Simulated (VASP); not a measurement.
Here is a VASP 6.6.1 calculation.

File POSCAR:

```
C
1.0
    0.0000000000      1.8078331732      1.7355198462
    1.8078331732      0.0000000000      1.7355198462
    1.8078331732      1.8078331732      0.0000000000
C
2
Direct
    0.5000000000      0.5000000000      0.5000000000
    0.7500000000      0.7500000000      0.7500000000
```

File INCAR.step1:

```
SYSTEM = C
ALGO = Normal ; EDIFF = 1E-5
ENCUT = 1430 ; GGA = PE
GGA_COMPAT = .False. ; ISMEAR = 0
LASPH = .True. ; LCHARG = .False.
LREAL = .False. ; LWAVE = .True.
NBANDS = 11 ; NELM = 120
PREC = Accurate ; SIGMA = 0.05
```

File INCAR.step2:

```
SYSTEM = C
ALGO = Normal ; EDIFF = 1E-6
ENCUT = 1430 ; GGA_COMPAT = .False.
ISIF = 2 ; ISMEAR = 0
ISTART = 1 ; LASPH = .True.
LCHARG = .False. ; LMIXTAU = .True.
LREAL = .False. ; LWAVE = .False.
METAGGA = R2SCAN ; NBANDS = 11
NELM = 120 ; PREC = Accurate
SIGMA = 0.05
```

Contents of KPOINTS:

```
k-points
0
Gamma
  12 12 12
  0 0 0
```

Potentials or basis: VASP PAW PBE potentials, release 64 (C_h).

Launch:

```console
$ cat potpaw_PBE.64/C_h/POTCAR > POTCAR
$ cp INCAR.step1 INCAR
$ mpirun -np 1 vasp_std > vasp.out
$ cp INCAR.step2 INCAR
$ mpirun -np 1 vasp_std > vasp.out
```

Problem. Estimate the band gap on the k mesh.

Solution. 3.30 eV (least direct gap 5.12 eV).

Problem. Estimate the pressure.

Solution. -3.0 GPa.

Stress tensor (GPa, compression positive):
```
-15.87   0.00   0.00
  0.00 -15.87   0.00
  0.00   0.00  22.72
```

Caveat: the stress differs along the axes, from -16 to 23 GPa; the PAW data sets were made with another functional, which shifts forces and pressure a little. A k mesh can miss the band edges.

The r2SCAN single point behind this (2 atoms in its input) took 4.1 min of wall time on one MPI rank of AMD EPYC 7R13 (Zen 3). The host was shared, so the time is rough.
